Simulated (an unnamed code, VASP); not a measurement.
**One calculation of MnS, two programs**

```
Mn S
1.0
     0.00000    2.47346    2.47346
     2.47346    0.00000    2.47346
     2.47346    2.47346    0.00000
Mn S
1 1
Direct
  0.00000 0.00000 0.00000
  0.75000 0.75000 0.75000
```

Alike in both runs: task single point; functional PBE0; k mesh 6 × 6 × 6; occupations fermi-dirac, width 0.05 eV; collinear spin.

|  | VASP | unnamed code |
| --- | --- | --- |
| version | VASP 6.6.1 | unnamed code |
| potentials or method | VASP PAW PBE potentials, release 64 (Mn_pv, S) | unnamed-code PAW |
| plane-wave cutoff (eV) | 520 | 420 |
| valence electrons in the cell | 19 | 21 |

```tsv
	VASP	unnamed code	unnamed code less VASP
gap on the k mesh at the Fermi level (eV)	none	none	-
net moment per atom (μB)	0.15	2.29	+2.139
size of the moment on the site where the two differ most (μB)	0.30	3.76	+3.459
```

The net moments are unlike, so the other rows may belong to different states. Site moments also hang on the region over which each program counts them. A gap of «none» marks a metal or a gap that the smearing closes. VASP's potentials hold 19 valence electrons a cell and the unnamed code's 21, so a difference there can come from the potentials and not from the codes.

The k mesh is coarse, so the values compare programs but aren't converged. Noted on the unnamed code's run: the magnetic or orbital state may not be the lowest.

Time and hardware:

|  | VASP | unnamed code |
| --- | --- | --- |
| wall time | not given | 250 s |
| run on | 2 cores (one MPI rank each) | 2 threads |
| processor | Intel Xeon Platinum 8259CL (Skylake/Cascade Lake) | AMD EPYC 7R13 (Zen 3) |
| GPUs | none | 1 NVIDIA H100 GPU |
| launch command | `mpirun -np 2 vasp_std > vasp.out` | not recorded |

Each time is that of a single run on a shared host, so it is rough. A run may also have computed things that aren't shown. The unnamed code was a development build.
